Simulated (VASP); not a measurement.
Wanted: the native input for a VASP 6.6.1 run.

```
Task                   : single point
Functional             : PBE
Potentials or basis    : VASP PAW PBE potentials, release 64 (Cu)
Cutoff                 : 520 eV
k mesh                 : 14 × 5 × 1
Occupations            : gaussian, width 0.1 eV
Spin                   : no spin polarisation
Dipole correction      : yes
Further INCAR settings : LREAL = Auto; ALGO = Normal; EDIFF = 1e-06; NBANDS = 120; ISYM = 0
```

The structure of Cu lies in POSCAR:

```
Cu
1.0
    2.5666196053      0.0000000000      0.0000000000
   -1.2833098027      6.6682733402      0.0000000000
    0.0000000000      0.0000000000     27.5738167938
Cu
19
Direct
    0.1851851852      0.3703703704      0.2719971651
    0.3703703704      0.7407407407      0.2973308135
    0.5555555556      0.1111111111      0.3226644618
    0.7407407407      0.4814814815      0.3479981101
    0.9259259259      0.8518518519      0.3733317584
    0.1111111111      0.2222222222      0.3986654067
    0.2962962963      0.5925925926      0.4239990550
    0.4814814815      0.9629629630      0.4493327034
    0.6666666667      0.3333333333      0.4746663517
    0.8518518519      0.7037037037      0.5000000000
    0.0370370370      0.0740740741      0.5253336483
    0.2222222222      0.4444444444      0.5506672966
    0.4074074074      0.8148148148      0.5760009450
    0.5925925926      0.1851851852      0.6013345933
    0.7777777778      0.5555555556      0.6266682416
    0.9629629630      0.9259259259      0.6520018899
    0.1481481481      0.2962962963      0.6773355382
    0.3333333333      0.6666666667      0.7026691865
    0.5185185185      0.0370370370      0.7280028349
```

These files were run (other wordings do the same):

INCAR

```
ALGO = Normal
DIPOL = 0.5 0.5 0.500
EDIFF = 1E-6
ENCUT = 520
GGA = PE
IDIPOL = 3
ISIF = 2
ISMEAR = 0
ISYM = 0
LASPH = T
LCHARG = F
LDIPOL = T
LREAL = Auto
LUSENCCL = F
LWAVE = F
NBANDS = 120
NELM = 100
PREC = Accurate
SIGMA = 0.1
```

KPOINTS

```
k-points
0
Gamma
  14 5 1
```

Potentials or basis: VASP PAW PBE potentials, release 64 (Cu).

Command:

```sh
$ cat potpaw_PBE.64/Cu/POTCAR > POTCAR
$ mpirun -np 1 vasp_std > vasp.out
```

Results of the run:

```yaml
Largest_force: 0.439 eV/Å
Band_gap_on_the_k_mesh: zero (an odd number of electrons rules out a gap without spin polarisation)
```

Run time: 24 min on 1 × NVIDIA H100 80GB with 1 thread of AMD EPYC 7R13 Processor (Zen 3) (shared host), peak memory 2.2 GiB.
